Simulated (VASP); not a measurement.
# Rb (Im-3m) in VASP: further runs

Runs on Rb. Level: revPBE. Tasks: single point.

Program: VASP 6.6.1. These are calculated values, not measurements. Logs are shortened: lines on timing, memory, paths and dates and some standing lists are left out, and cuts for length are marked.

**1. The cell of the first run**

It takes space group Im-3m (No. 229, cubic). The conventional cell has a = 5.837 Å, b = 5.837 Å, c = 5.837 Å, α = 90.00°, β = 90.00°, γ = 90.00°.

**2. Single point, revPBE, non-collinear spin, zero start, spin-orbit coupling**

Input file INCAR:

```
SYSTEM = Rb
ALGO = Normal
EDIFF = 1E-6
ENCUT = 500
GGA = RE
GGA_COMPAT = .FALSE.
ISIF = 2
ISMEAR = -1
LASPH = .TRUE.
LCHARG = .FALSE.
LORBIT = 11
LORBMOM = .TRUE.
LREAL = .FALSE.
LSORBIT = .TRUE.
LWAVE = .FALSE.
MAGMOM = 0 0 0
NBANDS = 20
NELM = 200
PREC = Accurate
SIGMA = 0.1
```

Input file KPOINTS:

```
k-points
0
G
  8 8 8
  0 0 0
```

Input file POSCAR:

```
Rb
1.0
   -2.9183853751      2.9183853751      2.9183853751
    2.9183853751     -2.9183853751      2.9183853751
    2.9183853751      2.9183853751     -2.9183853751
Rb
1
Direct
    0.0000000000      0.0000000000      0.0000000000
```

Potentials or basis: VASP PAW PBE potentials, release 64 (Rb_sv).

Command:

```bash
cat potpaw_PBE.64/Rb_sv/POTCAR > POTCAR
mpirun -np 1 vasp_ncl > vasp.out
```

OUTCAR:

```text
SYSTEM = Rb
   EDIFF = 1E-6
   ENCUT = 500
   GGA = RE
   ISIF = 2
   ISMEAR = -1
   LASPH = .TRUE.
   LORBIT = 11
   LREAL = .FALSE.
   LSORBIT = .TRUE.
   NELM = 200
   PREC = Accurate

 ion  position               nearest neighbor table
   1  0.000  0.000  0.000-

  LATTYP: Found a body centered cubic cell.
 ALAT       =     5.8367707502

  Lattice vectors:

 A1 = (  -2.9183853751,   2.9183853751,   2.9183853751)
 A2 = (   2.9183853751,  -2.9183853751,   2.9183853751)
 A3 = (   2.9183853751,   2.9183853751,  -2.9183853751)

Analysis of symmetry for initial positions (statically):
=====================================================================
 Subroutine PRICEL returns:
 Original cell was already a primitive cell.

 Routine SETGRP: Setting up the symmetry group for a
 body centered cubic supercell.

 Subroutine GETGRP returns: Found 48 space group operations
 (whereof 48 operations were pure point group operations)
 out of a pool of 48 trial point group operations.

The static configuration has the point symmetry O_h .

Analysis of symmetry for dynamics (positions and initial velocities):
=====================================================================
 Subroutine PRICEL returns:
 Original cell was already a primitive cell.

 Routine SETGRP: Setting up the symmetry group for a
 body centered cubic supercell.

 Subroutine GETGRP returns: Found 48 space group operations
 (whereof 48 operations were pure point group operations)
 out of a pool of 48 trial point group operations.

The dynamic configuration has the point symmetry O_h .

Analysis of structural, dynamic, and magnetic symmetry:
=====================================================================
 Subroutine PRICEL returns:
 Original cell was already a primitive cell.

 Routine SETGRP: Setting up the symmetry group for a
 body centered cubic supercell.

 Subroutine GETGRP returns: Found 48 space group operations
 (whereof 48 operations were pure point group operations)
 out of a pool of 48 trial point group operations.

The overall configuration has the point symmetry O_h .

 Subroutine INISYM returns: Found 48 space group operations
 (whereof 48 operations are pure point group operations),
 and found     1 'primitive' translations

----------------------------------------------------------------------------------------

                                     Primitive cell

  volume of cell :      99.4232

  direct lattice vectors                    reciprocal lattice vectors
    -2.918385375  2.918385375  2.918385375     0.000000000  0.171327613  0.171327613
     2.918385375 -2.918385375  2.918385375     0.171327613  0.000000000  0.171327613
     2.918385375  2.918385375 -2.918385375     0.171327613  0.171327613  0.000000000

  length of vectors
     5.054791746  5.054791746  5.054791746     0.242293834  0.242293834  0.242293834

  position of ions in fractional coordinates (direct lattice)
     0.000000000  0.000000000  0.000000000

  ion indices of the primitive-cell ions
   primitive index   ion index
                 1           1

----------------------------------------------------------------------------------------

 KPOINTS: k-points

Automatic generation of k-mesh.
 Grid dimensions read from file:
 generate k-points for:    8    8    8

 Generating k-lattice:

  Cartesian coordinates                     Fractional coordinates (reciprocal lattice)
     0.000000000  0.021415952  0.021415952     0.125000000  0.000000000  0.000000000
     0.021415952  0.000000000  0.021415952     0.000000000  0.125000000  0.000000000
     0.021415952  0.021415952  0.000000000     0.000000000  0.000000000  0.125000000

  Length of vectors
     0.030286729  0.030286729  0.030286729

  Shift w.r.t. Gamma in fractional coordinates (k-lattice)
     0.000000000  0.000000000  0.000000000

 Subroutine IBZKPT returns following result:
 ===========================================

 Found     29 irreducible k-points:

 Following reciprocal coordinates:
            Coordinates               Weight
  0.000000  0.000000  0.000000      1.000000
  0.125000  0.000000  0.000000     12.000000
  0.250000  0.000000  0.000000     12.000000
  0.375000  0.000000  0.000000     12.000000
  0.500000  0.000000  0.000000      6.000000
  0.125000  0.125000  0.000000     24.000000
[... 16 lines left out ...]
 -0.250000  0.250000  0.250000      6.000000
 -0.375000  0.375000  0.250000     24.000000
 [... further k-points ...]
   k-points           NKPTS =     29   k-points in BZ     NKDIM =     29   number of bands    NBANDS=     20
   number of dos      NEDOS =    301   number of ions     NIONS =      1
   total plane-waves  NPLWV =  64000
   dimension x,y,z NGX =    40 NGY =   40 NGZ =   40
   dimension x,y,z NGXF=    80 NGYF=   80 NGZF=   80
   ions per type =               1
   NGX,Y,Z   is equivalent  to a cutoff of  13.16, 13.16, 13.16 a.u.
   NGXF,Y,Z  is equivalent  to a cutoff of  26.31, 26.31, 26.31 a.u.
 SYSTEM =  Rb
   PREC   = accura    normal or accurate (medium, high low for compatibility)
   ISTART =      0    job   : 0-new  1-cont  2-samecut
   ICHARG =      2    charge: 1-file 2-atom 10-const
   ISPIN  =      1    spin polarized calculation?
   LNONCOLLINEAR =      T non collinear calculations
   LSORBIT =      T    spin-orbit coupling
   LASPH  =      T    aspherical Exc in radial PAW
   ENCUT  =  500.0 eV  36.75 Ry    6.06 a.u.   9.22  9.22  9.22*2*pi/ulx,y,z
   NELM   =    200;   NELMIN=  2; NELMDL= -5     # of ELM steps
   EDIFF  = 0.1E-05   stopping-criterion for ELM
   LREAL  =      F    real-space projection
   EDIFFG = 0.1E-04   stopping-criterion for IOM
   NSW    =      0    number of steps for IOM
   IBRION =     -1    ionic relax: 0-MD 1-quasi-New 2-CG
   NFREE  =      0    steps in history (QN), initial steepest desc. (CG)
   ISIF   =      2    stress and relaxation
   ISYM   =      2    0-nonsym 1-usesym 2-fastsym
   POTIM  = 0.5000    time-step for ionic-motion
   TEBEG  =    0.0;   TEEND  =   0.0 temperature during run
   PSTRESS=    0.0 pullay stress
   NELECT =       9.0000    total number of electrons
   NUPDOWN=      -1.0000    fix difference up-down
   EMIN   =  10.00;   EMAX   =-10.00  energy-range for DOS
   EFERMI =   0.00;   METHOD = LEGACY
   ISMEAR =    -1;   SIGMA  =   0.10  broadening in eV -4-tet -1-fermi 0-gaus
   EFERMI_NEDOS =   21; number of points for ismear=-14 and -15
   IALGO  =     38    algorithm
   IMIX   =      4    mixing-type and parameters
     AMIX     =   0.40;   BMIX     =  1.00
     AMIX_MAG =   1.60;   BMIX_MAG =  1.00
  volume/ion in A,a.u.               =      99.42       670.94
  Fermi-wavevector in a.u.,A,eV,Ry     =   0.735066  1.389073  7.351528  0.540322
  Thomas-Fermi vector in A             =   1.828172
   LORBIT       =     11    0 simple, 1 ext, 2 COOP (PROOUT), +10 PAW based schemes
   GGA     = RE    functional components
   LHFCALC =     F    Hartree Fock is set to
   AEXX    =    0.0000 exact exchange contribution
   IVDW    =     0    specifies the selected vdW correction
   LEPSILON=     F    determine dielectric tensor
   LRPA    =     F    only Hartree local field effects (RPA)
  energy-cutoff  :      500.00
  volume of cell :       99.42
 maximum number of plane-waves:      5100
 NGX is ok and might be reduce to    40

 number of electron       9.0000000 magnetization       0.0000000     -0.0000000      0.0000000

 number of electron       9.0000000 magnetization      -0.0000000     -0.0000000     -0.0000000

 number of electron       9.0000000 magnetization       0.0000000      0.0000000      0.0000000

 Free energy of the ion-electron system (eV)
  ---------------------------------------------------
  ext. energy  EPLUGINS =         0.00000000
  ---------------------------------------------------
  free energy    TOTEN  =        -0.87401658 eV

  energy without entropy =       -0.84000593  energy(sigma->0) =       -0.85701125

 E-fermi :  -0.0656     XC(G=0):  -5.1466

 val. band max:       -0.0903593645   @ k =   0.2500   0.2500   0.0000
 cond. band min:       0.0156763859   @ k =   0.3750   0.1250   0.0000
 fundamental gap:      0.1060357505
 Fermi energy:        -0.0656179565

 k-point     1 :       0.0000    0.0000    0.0000
  band No.  band energies     occupation
      1     -29.0734      1.00000
      2     -29.0734      1.00000
      3     -13.7112      1.00000
      4     -13.7112      1.00000
      5     -12.8447      1.00000
      6     -12.8447      1.00000
[... 12 lines left out ...]
     19       4.4219      0.00000
     20       4.4219      0.00000

 k-point     2 :       0.1250    0.0000    0.0000
  band No.  band energies     occupation
      1     -29.0731      1.00000
      2     -29.0731      1.00000
      3     -13.7151      1.00000
      4     -13.7151      1.00000
      5     -12.8527      1.00000
      6     -12.8527      1.00000
[... 12 lines left out ...]
     19       4.3563      0.00000
     20       4.3563      0.00000

 k-point     3 :       0.2500    0.0000    0.0000
  band No.  band energies     occupation
      1     -29.0721      1.00000
      2     -29.0721      1.00000
      3     -13.7246      1.00000
      4     -13.7246      1.00000
      5     -12.8718      1.00000
      6     -12.8718      1.00000
[... 12 lines left out ...]
     19       4.3229      0.00000
     20       4.3229      0.00000

 k-point     4 :       0.3750    0.0000    0.0000
  band No.  band energies     occupation
      1     -29.0712      1.00000
      2     -29.0712      1.00000
      3     -13.7342      1.00000
      4     -13.7342      1.00000
      5     -12.8904      1.00000
      6     -12.8904      1.00000
[... 429 lines left out ...]
 k-point    23 :      -0.2500    0.2500    0.2500
  band No.  band energies     occupation
      1     -29.0709      1.00000
      2     -29.0709      1.00000
      3     -13.7352      1.00000
      4     -13.7352      1.00000
      5     -12.8784      1.00000
      6     -12.8784      1.00000
[... 12 lines left out ...]
     19       4.3925      0.00000
     20       4.3925      0.00000

 k-point    24 :      -0.3750    0.3750    0.2500
  band No.  band energies     occupation
      1     -29.0701      1.00000
      2     -29.0701      1.00000
      3     -13.7429      1.00000
      4     -13.7429      1.00000
      5     -12.8916      1.00000
      6     -12.8916      1.00000
[... 12 lines left out ...]
     19       4.9304      0.00000
     20       4.9304      0.00000

 [... further k-points ...]
[... 5 lines left out ...]
  --------------------------------------------------------------------------------------
  -------------------------------------------------------------------------------------
  Total        0.0004369      0.0004369      0.0004369     -0.0000000      0.0000000     -0.0000000
  in kB        0.0070404      0.0070404      0.0070404     -0.0000000      0.0000000     -0.0000000
  external PRESSURE =       0.0070404 kB  Pullay stress =       0.0000000 kB

 VOLUME and BASIS-vectors are now :
 -----------------------------------------------------------------------------
  energy-cutoff  :      500.00
  volume of cell :       99.42
      direct lattice vectors                 reciprocal lattice vectors
    -2.918385375  2.918385375  2.918385375     0.000000000  0.171327613  0.171327613
     2.918385375 -2.918385375  2.918385375     0.171327613  0.000000000  0.171327613
     2.918385375  2.918385375 -2.918385375     0.171327613  0.171327613  0.000000000

 POSITION                                       TOTAL-FORCE (eV/Angst)
 -----------------------------------------------------------------------------------
      0.00000      0.00000      0.00000         0.000000     -0.000000      0.000000
 -----------------------------------------------------------------------------------
    total drift:                               -0.000000     -0.000000     -0.000000

  FREE ENERGIE OF THE ION-ELECTRON SYSTEM (eV)
  ---------------------------------------------------
  free  energy   TOTEN  =        -0.8740165765 eV

  energy  without entropy=       -0.8400059297  energy(sigma->0) =       -0.85701125

 orbital moment (x)

 # of ion     p       d       tot
 ----------------------------------------
  1         0.000  -0.000  -0.000
 ----------------------------------------
            0.000  -0.000  -0.000

 orbital moment (y)

 # of ion     p       d       tot
 ----------------------------------------
  1         0.000   0.000   0.000
 ----------------------------------------
            0.000   0.000   0.000

 orbital moment (z)

 # of ion     p       d       tot
 ----------------------------------------
  1         0.000   0.000   0.000
 ----------------------------------------
            0.000   0.000   0.000

 Spin-Orbit-Coupling matrix elements

 Ion:    1  E_soc:     -0.0525925
 l=   1
     0.0000000    -0.0087654    -0.0087654
    -0.0087654     0.0000000    -0.0087654
    -0.0087654    -0.0087654     0.0000000
 l=   2
     0.0000000     0.0000000     0.0000000     0.0000000    -0.0000001
     0.0000000     0.0000000    -0.0000001     0.0000000    -0.0000000
     0.0000000    -0.0000001     0.0000000    -0.0000001     0.0000000
     0.0000000     0.0000000    -0.0000001     0.0000000    -0.0000000
    -0.0000001    -0.0000000     0.0000000    -0.0000000     0.0000000
 l=   3
     0.0000000     0.0000000     0.0000000     0.0000000     0.0000000     0.0000000     0.0000000
     0.0000000     0.0000000     0.0000000     0.0000000     0.0000000     0.0000000     0.0000000
     0.0000000     0.0000000     0.0000000     0.0000000     0.0000000     0.0000000     0.0000000
     0.0000000     0.0000000     0.0000000     0.0000000     0.0000000     0.0000000     0.0000000
     0.0000000     0.0000000     0.0000000     0.0000000     0.0000000     0.0000000     0.0000000
     0.0000000     0.0000000     0.0000000     0.0000000     0.0000000     0.0000000     0.0000000
     0.0000000     0.0000000     0.0000000     0.0000000     0.0000000     0.0000000     0.0000000

 total charge

# of ion       s       p       d       tot
------------------------------------------
    1        1.962   5.325   0.004   7.291

 magnetization (x)

# of ion       s       p       d       tot
------------------------------------------
    1        0.000  -0.000   0.000  -0.000

 magnetization (y)

# of ion       s       p       d       tot
------------------------------------------
    1        0.000   0.000  -0.000   0.000

 magnetization (z)

# of ion       s       p       d       tot
------------------------------------------
    1        0.000  -0.000   0.000  -0.000
```

Wall time 2.1 min (1 thread of Intel Xeon 8481C, shared host); peak memory 0.5 GiB.

What came out:

```yaml
Free_energy: -0.8740 eV
Pressure: 0.0 GPa
Net_moment: 0.00 μB per cell
Valence_electrons_inside_the_program's_atomic_spheres: Rb 7.29
```

Moments on the atoms (μB; x, y, z):
```
Rb  0.00 0.00 0.00
```

Caveat: the PAW data sets were made with another functional, which shifts forces and pressure a little.

**3. Single point, revPBE (111.35 Å³/atom)**

This run uses another cell than the first one, of 111.35 Å³/atom.

Input file INCAR:

```
SYSTEM = Rb
  PREC = Accurate
  ENCUT = 520
  EDIFF = 1E-7
  ISMEAR = -1
  SIGMA = 0.1
  LREAL = .FALSE.
  LASPH = .TRUE.
  NELM = 100
  ALGO = Normal
  ISIF = 2
  LWAVE = .FALSE.
  LCHARG = .TRUE.
  GGA = RE
  LELF = .TRUE.
  LVHAR = .TRUE.
  NBANDS = 10
```

Input file KPOINTS:

```
regular mesh
0
G
  13 13 13
  0 0 0
```

Input file POSCAR:

```
Rb
1.0
   -3.0307397694      3.0307397694      3.0307397694
    3.0307397694     -3.0307397694      3.0307397694
    3.0307397694      3.0307397694     -3.0307397694
Rb
1
Direct
    0.0000000000      0.0000000000      0.0000000000
```

Potentials or basis: VASP PAW PBE potentials, release 64 (Rb_sv).

Command:

```bash
cat potpaw_PBE.64/Rb_sv/POTCAR > POTCAR
mpirun -np 1 vasp_std > vasp.out
```

OUTCAR:

```text
SYSTEM = Rb
   PREC = Accurate
   ENCUT = 520
   EDIFF = 1E-7
   ISMEAR = -1
   LREAL = .FALSE.
   LASPH = .TRUE.
   NELM = 100
   ISIF = 2
   GGA = RE

 ion  position               nearest neighbor table
   1  0.000  0.000  0.000-

  LATTYP: Found a body centered cubic cell.
 ALAT       =     6.0614795388

  Lattice vectors:

 A1 = (  -3.0307397694,   3.0307397694,   3.0307397694)
 A2 = (   3.0307397694,  -3.0307397694,   3.0307397694)
 A3 = (   3.0307397694,   3.0307397694,  -3.0307397694)

Analysis of symmetry for initial positions (statically):
[... 480 lines left out ...]
      3     -13.4373      2.00000
      4     -13.4294      2.00000
      5      -0.9998      1.99841
      6       1.6508      0.00000
      7       2.1868      0.00000
      8       3.6325      0.00000
      9       4.0866      0.00000
     10       4.1814      0.00000

 [... further k-points ...]
[... 5 lines left out ...]
  --------------------------------------------------------------------------------------
  -------------------------------------------------------------------------------------
  Total       -0.1488112     -0.1488112     -0.1488112     -0.0000000     -0.0000000      0.0000000
  in kB       -2.1411159     -2.1411159     -2.1411159     -0.0000000     -0.0000000      0.0000000
  external PRESSURE =      -2.1411159 kB  Pullay stress =       0.0000000 kB

 VOLUME and BASIS-vectors are now :
 -----------------------------------------------------------------------------
  energy-cutoff  :      520.00
  volume of cell :      111.35
      direct lattice vectors                 reciprocal lattice vectors
    -3.030739769  3.030739769  3.030739769     0.000000000  0.164976223  0.164976223
     3.030739769 -3.030739769  3.030739769     0.164976223  0.000000000  0.164976223
     3.030739769  3.030739769 -3.030739769     0.164976223  0.164976223  0.000000000

 POSITION                                       TOTAL-FORCE (eV/Angst)
 -----------------------------------------------------------------------------------
      0.00000      0.00000      0.00000         0.000000      0.000000      0.000000
 -----------------------------------------------------------------------------------
    total drift:                               -0.000000      0.000000     -0.000000

  FREE ENERGIE OF THE ION-ELECTRON SYSTEM (eV)
  ---------------------------------------------------
  free  energy   TOTEN  =        -0.8407660135 eV

  energy  without entropy=       -0.8082430187  energy(sigma->0) =       -0.82450452
```

Wall time 24 s (1 thread of Intel Xeon 8481C, shared host); peak memory 0.28 GiB.

Results:

```
Free energy            : -0.8408 eV
Pressure               : -0.2 GPa
Band gap on the k mesh : zero (an odd number of electrons rules out a gap without spin polarisation)
```

Levels at points of the mesh, in eV from the Fermi level:
```
           k point  band 2  band 3  band 4  band 5  band 6  band 7
(0.00, 0.00, 0.00)  -13.14  -13.14  -13.14   -1.71    3.52    3.52
```

Caveat: the PAW data sets were made with another functional, which shifts forces and pressure a little.

The gap in the log of VASP goes by the Fermi energy; the results here count the filled bands.